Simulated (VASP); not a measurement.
NbC (Niobocarbide):

```xyz
2
Lattice="0.0000 2.2043 2.2043 2.2043 0.0000 2.2043 2.2043 2.2043 0.0000" Properties=species:S:1:pos:R:3 pbc="T T T"
Nb    0.0000    0.0000    0.0000
C     2.2043    2.2043    2.2043
```

Base run:

- Program: VASP 6.6.1
- Functional: PBE
- Potentials or basis: VASP PAW PBE potentials, release 64 (Nb_sv, C)
- Cutoff: 600 eV
- k mesh: 10 × 10 × 10
- Occupations: fermi-dirac, width 0.05 eV
- Spin: no spin polarisation

Its results: pressure 16.4 GPa.

The run is repeated on the same cell with these changes: functional from PBE to PBEsol. What comes out?

Pressure 8.8 GPa.

PBEsol binds more tightly than PBE, so the same cell stands under less pressure.

Caveats: the PAW data sets were made with another functional, which shifts forces and pressure a little (some runs).

Run times: of two timed runs behind this, the shorter needed 11 s of wall time and the longer 24 s, on one MPI rank of Intel Xeon 6975P-C (Granite Rapids) or Intel Xeon Platinum 8375C (Ice Lake). Shared hosts.
